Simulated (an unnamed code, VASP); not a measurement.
# Two plane-wave programs on Au

```xyz
2
Lattice="2.8896 0.0000 0.0000 -1.4448 2.5025 0.0000 0.0000 0.0000 4.8670" Properties=species:S:1:pos:R:3 pbc="T T T"
Au    0.0000    1.6683    1.2168
Au    1.4448    0.8342    3.6503
```

Alike in both runs: functional r2SCAN; k mesh 18 × 18 × 10; occupations gaussian, width 0.1 eV; no spin polarisation.

The unnamed code relaxed the structure, and its values are those at the end. VASP's run is a single point on that final structure, the one shown.

|  | VASP | unnamed code |
| --- | --- | --- |
| version | VASP 6.6.1 | unnamed code |
| potentials or method | VASP PAW PBE potentials, release 64 (Au) | scalar-relativistic, plane waves, PAW |
| plane-wave cutoff (eV) | 550 | 500 |
| valence electrons in the cell | 22 | 38 |

|  | VASP | unnamed code | unnamed code less VASP |
| --- | --- | --- | --- |
| gap on the k mesh at the Fermi level (eV) | none | none | - |
| pressure (GPa) | 0.3 | 0.0 | -0.28 |

VASP's potentials were made for PBE, not for r2SCAN. A gap of «none» marks a metal or a gap that the smearing closes. With one functional, cell and mesh, what is left measures potentials, basis and numerics. VASP's potentials hold 22 valence electrons a cell and the unnamed code's 38, so a difference there can come from the potentials and not from the codes.

Neither program's run includes spin-orbit coupling.

Cost of the runs:

|  | unnamed code | VASP |
| --- | --- | --- |
| wall time | 49 s | not given |
| run on | 2 threads | 1 core |
| processor | Intel Xeon Platinum 8488C (Sapphire Rapids) | Intel Xeon 8259CL |
| launch command | `dft run input.yaml --threads 2 --pin off --max-ram 5120MiB --backend cpu --events-out ev --progress --plain --runs-dir out` | `mpirun -np 1 vasp_std > vasp.out` |

Each run was timed once on a shared host, so it is rough. The unnamed code's time covers its whole relaxation, of 9 steps. The unnamed code was a development build.
